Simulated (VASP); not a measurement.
# Bi (Fm-3m) in VASP: single point with LDA

Aim: the single point of Bi with LDA.

All numbers are computed with VASP 6.6.1; they aren't measurements. Logs are shortened: lines on timing, memory, paths and dates and some standing lists are left out, and cuts for length are marked.

## (1) The cell of the first run

The structure is cubic, space group Fm-3m (No. 225). Conventional cell: a = 5.990 Å, b = 5.990 Å, c = 5.990 Å, α = 90.00°, β = 90.00°, γ = 90.00°. Bi (site symmetry m-3m) has 12 Bi at 4.24 Å within 5.6 Å.

## (2) Single point, LDA

Contents of INCAR:

```
PREC = Accurate ; ENCUT = 500
EDIFF = 1E-6 ; ISMEAR = -1
SIGMA = 0.1 ; LREAL = F
LASPH = T ; NELM = 120
ALGO = Normal ; ISIF = 2
LWAVE = F ; LCHARG = F
NBANDS = 14 ; GGA_COMPAT = F
```

Contents of KPOINTS:

```
regular mesh
0
Gamma
  8 8 8
```

Contents of POSCAR:

```
Bi
1.0
    0.0000000000      2.9950000000      2.9950000000
    2.9950000000      0.0000000000      2.9950000000
    2.9950000000      2.9950000000      0.0000000000
Bi
1
Direct
    0.0000000000      0.0000000000      0.0000000000
```

Potentials or basis: VASP PAW LDA potentials, release 64 (Bi_d).

Started as:

```console
$ cat potpaw_LDA.64/Bi_d/POTCAR > POTCAR
$ mpirun -np 1 vasp_std > vasp.out
```

OUTCAR:

```text
PREC = Accurate
   ENCUT = 500
   EDIFF = 1E-6
   ISMEAR = -1
   LREAL = F
   LASPH = T
   NELM = 120
   ISIF = 2

 ion  position               nearest neighbor table
   1  0.000  0.000  0.000-

  LATTYP: Found a face centered cubic cell.
 ALAT       =     5.9900000000

  Lattice vectors:

 A1 = (   0.0000000000,   2.9950000000,   2.9950000000)
 A2 = (   2.9950000000,   0.0000000000,   2.9950000000)
 A3 = (   2.9950000000,   2.9950000000,   0.0000000000)

Analysis of symmetry for initial positions (statically):
=====================================================================
 Subroutine PRICEL returns:
 Original cell was already a primitive cell.

 Routine SETGRP: Setting up the symmetry group for a
 face centered cubic supercell.

 Subroutine GETGRP returns: Found 48 space group operations
 (whereof 48 operations were pure point group operations)
 out of a pool of 48 trial point group operations.

The static configuration has the point symmetry O_h .

Analysis of symmetry for dynamics (positions and initial velocities):
=====================================================================
 Subroutine PRICEL returns:
 Original cell was already a primitive cell.

 Routine SETGRP: Setting up the symmetry group for a
 face centered cubic supercell.

 Subroutine GETGRP returns: Found 48 space group operations
 (whereof 48 operations were pure point group operations)
 out of a pool of 48 trial point group operations.

The dynamic configuration has the point symmetry O_h .

 Subroutine INISYM returns: Found 48 space group operations
 (whereof 48 operations are pure point group operations),
 and found     1 'primitive' translations

----------------------------------------------------------------------------------------

                                     Primitive cell

  volume of cell :      53.7304

  direct lattice vectors                    reciprocal lattice vectors
     0.000000000  2.995000000  2.995000000    -0.166944908  0.166944908  0.166944908
     2.995000000  0.000000000  2.995000000     0.166944908 -0.166944908  0.166944908
     2.995000000  2.995000000  0.000000000     0.166944908  0.166944908 -0.166944908

  length of vectors
     4.235569619  4.235569619  4.235569619     0.289157063  0.289157063  0.289157063

  position of ions in fractional coordinates (direct lattice)
     0.000000000  0.000000000  0.000000000

  ion indices of the primitive-cell ions
   primitive index   ion index
                 1           1

----------------------------------------------------------------------------------------

 KPOINTS: regular mesh

Automatic generation of k-mesh.
 Grid dimensions read from file:
 generate k-points for:    8    8    8

 Generating k-lattice:

  Cartesian coordinates                     Fractional coordinates (reciprocal lattice)
    -0.020868114  0.020868114  0.020868114     0.125000000  0.000000000  0.000000000
     0.020868114 -0.020868114  0.020868114     0.000000000  0.125000000  0.000000000
     0.020868114  0.020868114 -0.020868114     0.000000000  0.000000000  0.125000000

  Length of vectors
     0.036144633  0.036144633  0.036144633

  Shift w.r.t. Gamma in fractional coordinates (k-lattice)
     0.000000000  0.000000000  0.000000000

 Subroutine IBZKPT returns following result:
 ===========================================

 Found     29 irreducible k-points:

 Following reciprocal coordinates:
            Coordinates               Weight
  0.000000  0.000000  0.000000      1.000000
  0.125000  0.000000  0.000000      8.000000
  0.250000  0.000000  0.000000      8.000000
  0.375000  0.000000  0.000000      8.000000
  0.500000  0.000000  0.000000      4.000000
  0.125000  0.125000  0.000000      6.000000
[... 16 lines left out ...]
  0.500000  0.250000  0.125000     48.000000
 -0.375000  0.250000  0.125000     24.000000
 [... further k-points ...]
   k-points           NKPTS =     29   k-points in BZ     NKDIM =     29   number of bands    NBANDS=     14
   number of dos      NEDOS =    301   number of ions     NIONS =      1
   total plane-waves  NPLWV =  32768
   dimension x,y,z NGX =    32 NGY =   32 NGZ =   32
   dimension x,y,z NGXF=    64 NGYF=   64 NGZF=   64
   ions per type =               1
   NGX,Y,Z   is equivalent  to a cutoff of  12.56, 12.56, 12.56 a.u.
   NGXF,Y,Z  is equivalent  to a cutoff of  25.12, 25.12, 25.12 a.u.
 SYSTEM =  unknown system
   PREC   = accura    normal or accurate (medium, high low for compatibility)
   ISTART =      0    job   : 0-new  1-cont  2-samecut
   ICHARG =      2    charge: 1-file 2-atom 10-const
   ISPIN  =      1    spin polarized calculation?
   LNONCOLLINEAR =      F non collinear calculations
   LSORBIT =      F    spin-orbit coupling
   LASPH  =      T    aspherical Exc in radial PAW
   ENCUT  =  500.0 eV  36.75 Ry    6.06 a.u.   7.72  7.72  7.72*2*pi/ulx,y,z
   NELM   =    120;   NELMIN=  2; NELMDL= -5     # of ELM steps
   EDIFF  = 0.1E-05   stopping-criterion for ELM
   LREAL  =      F    real-space projection
   EDIFFG = 0.1E-04   stopping-criterion for IOM
   NSW    =      0    number of steps for IOM
   IBRION =     -1    ionic relax: 0-MD 1-quasi-New 2-CG
   NFREE  =      0    steps in history (QN), initial steepest desc. (CG)
   ISIF   =      2    stress and relaxation
   ISYM   =      2    0-nonsym 1-usesym 2-fastsym
   POTIM  = 0.5000    time-step for ionic-motion
   TEBEG  =    0.0;   TEEND  =   0.0 temperature during run
   PSTRESS=    0.0 pullay stress
   NELECT =      15.0000    total number of electrons
   NUPDOWN=      -1.0000    fix difference up-down
   EMIN   =  10.00;   EMAX   =-10.00  energy-range for DOS
   EFERMI =   0.00;   METHOD = LEGACY
   ISMEAR =    -1;   SIGMA  =   0.10  broadening in eV -4-tet -1-fermi 0-gaus
   EFERMI_NEDOS =   21; number of points for ismear=-14 and -15
   IALGO  =     38    algorithm
   IMIX   =      4    mixing-type and parameters
     AMIX     =   0.40;   BMIX     =  1.00
     AMIX_MAG =   1.60;   BMIX_MAG =  1.00
  volume/ion in A,a.u.               =      53.73       362.59
  Fermi-wavevector in a.u.,A,eV,Ry     =   1.069954  2.021920 15.575970  1.144801
  Thomas-Fermi vector in A             =   2.205649
   LORBIT       =      0    0 simple, 1 ext, 2 COOP (PROOUT), +10 PAW based schemes
   GGA     = CA    functional components
   LHFCALC =     F    Hartree Fock is set to
   AEXX    =    0.0000 exact exchange contribution
   IVDW    =     0    specifies the selected vdW correction
   LEPSILON=     F    determine dielectric tensor
   LRPA    =     F    only Hartree local field effects (RPA)
 non-spin polarized calculation
  energy-cutoff  :      500.00
  volume of cell :       53.73
 maximum number of plane-waves:      1384
   NGX = 15   NGY = 15   NGZ = 15

 number of electron      15.0000005 magnetization

 Free energy of the ion-electron system (eV)
  ---------------------------------------------------
  ext. energy  EPLUGINS =         0.00000000
  ---------------------------------------------------
  free energy    TOTEN  =        -3.18604432 eV

  energy without entropy =       -3.14324645  energy(sigma->0) =       -3.16464538

 E-fermi :   2.3507     XC(G=0):  -8.1834

 val. band max:        2.2947129878   @ k =  -0.1250   0.1250   0.0000
 cond. band min:       2.5815380450   @ k =   0.5000   0.5000   0.0000
 fundamental gap:      0.2868250572
 Fermi energy:         2.3506742376

 k-point     1 :       0.0000    0.0000    0.0000
  band No.  band energies     occupation
      1     -20.5468      2.00000
      2     -20.5468      2.00000
      3     -20.5468      2.00000
      4     -20.5398      2.00000
      5     -20.5398      2.00000
      6      -8.7408      2.00000
      7       4.4899      0.00000
      8       4.4899      0.00000
      9       4.4899      0.00000
     10       6.7777      0.00000
     11      11.0417      0.00000
     12      11.0417      0.00000
     13      11.0417      0.00000
     14      11.3769      0.00000

 k-point     2 :       0.1250    0.0000    0.0000
  band No.  band energies     occupation
      1     -20.5462      2.00000
      2     -20.5455      2.00000
      3     -20.5455      2.00000
      4     -20.5395      2.00000
      5     -20.5395      2.00000
      6      -8.6353      2.00000
      7       3.2228      0.00033
      8       4.3806      0.00000
      9       4.3806      0.00000
     10       7.7416      0.00000
     11      10.2137      0.00000
     12      11.2723      0.00000
     13      11.2723      0.00000
     14      12.7858      0.00000

 k-point     3 :       0.2500    0.0000    0.0000
  band No.  band energies     occupation
      1     -20.5449      2.00000
      2     -20.5449      2.00000
      3     -20.5448      2.00000
      4     -20.5359      2.00000
      5     -20.5359      2.00000
      6      -8.3566      2.00000
      7       1.4658      1.99971
      8       4.1422      0.00000
      9       4.1422      0.00000
     10       7.9613      0.00000
     11      11.1616      0.00000
     12      11.1616      0.00000
     13      11.2088      0.00000
     14      11.9339      0.00000
[... 324 lines left out ...]
 k-point    23 :       0.5000    0.2500    0.1250
  band No.  band energies     occupation
      1     -20.5460      2.00000
      2     -20.5434      2.00000
      3     -20.5396      2.00000
      4     -20.5329      2.00000
      5     -20.5296      2.00000
      6      -7.8627      2.00000
      7       0.4581      2.00000
      8       2.2696      1.38441
      9       3.3876      0.00006
     10       8.8248      0.00000
     11       9.5056      0.00000
     12      10.8440      0.00000
     13      12.4509      0.00000
     14      14.2987      0.00000

 k-point    24 :      -0.3750    0.2500    0.1250
  band No.  band energies     occupation
      1     -20.5462      2.00000
      2     -20.5426      2.00000
      3     -20.5378      2.00000
      4     -20.5332      2.00000
      5     -20.5285      2.00000
      6      -7.7378      2.00000
      7       0.1280      2.00000
      8       2.1175      1.82291
      9       3.2131      0.00036
     10       8.7897      0.00000
     11       9.2514      0.00000
     12      12.1367      0.00000
     13      12.5804      0.00000
     14      13.6693      0.00000

 [... further k-points ...]

------------------------ aborting loop because EDIFF is reached ----------------------------------------

  FORCE on cell =-STRESS in cart. coord.  units (eV):
  Direction    XX          YY          ZZ          XY          YZ          ZX
  --------------------------------------------------------------------------------------
  -------------------------------------------------------------------------------------
  Total       -3.0846370     -3.0846370     -3.0846370      0.0000000      0.0000000      0.0000000
  in kB      -91.9801615    -91.9801615    -91.9801615      0.0000000      0.0000000      0.0000000
  external PRESSURE =     -91.9801615 kB  Pullay stress =       0.0000000 kB

 VOLUME and BASIS-vectors are now :
 -----------------------------------------------------------------------------
  energy-cutoff  :      500.00
  volume of cell :       53.73
      direct lattice vectors                 reciprocal lattice vectors
     0.000000000  2.995000000  2.995000000    -0.166944908  0.166944908  0.166944908
     2.995000000  0.000000000  2.995000000     0.166944908 -0.166944908  0.166944908
     2.995000000  2.995000000  0.000000000     0.166944908  0.166944908 -0.166944908

 POSITION                                       TOTAL-FORCE (eV/Angst)
 -----------------------------------------------------------------------------------
      0.00000      0.00000      0.00000         0.000000      0.000000     -0.000000
 -----------------------------------------------------------------------------------
    total drift:                                0.000000      0.000000      0.000000

  FREE ENERGIE OF THE ION-ELECTRON SYSTEM (eV)
  ---------------------------------------------------
  free  energy   TOTEN  =        -3.1860443166 eV

  energy  without entropy=       -3.1432464528  energy(sigma->0) =       -3.16464538
```

Run time: 5.7 s. Hardware: 1 thread of Intel Xeon 6975P-C (Granite Rapids), shared host; peak memory 0.15 GiB.

What came out:

```yaml
Free_energy: -3.1860 eV
Pressure: -9.2 GPa
```

Caveat: spin-orbit coupling is left out, which moves the levels of the heavy elements.
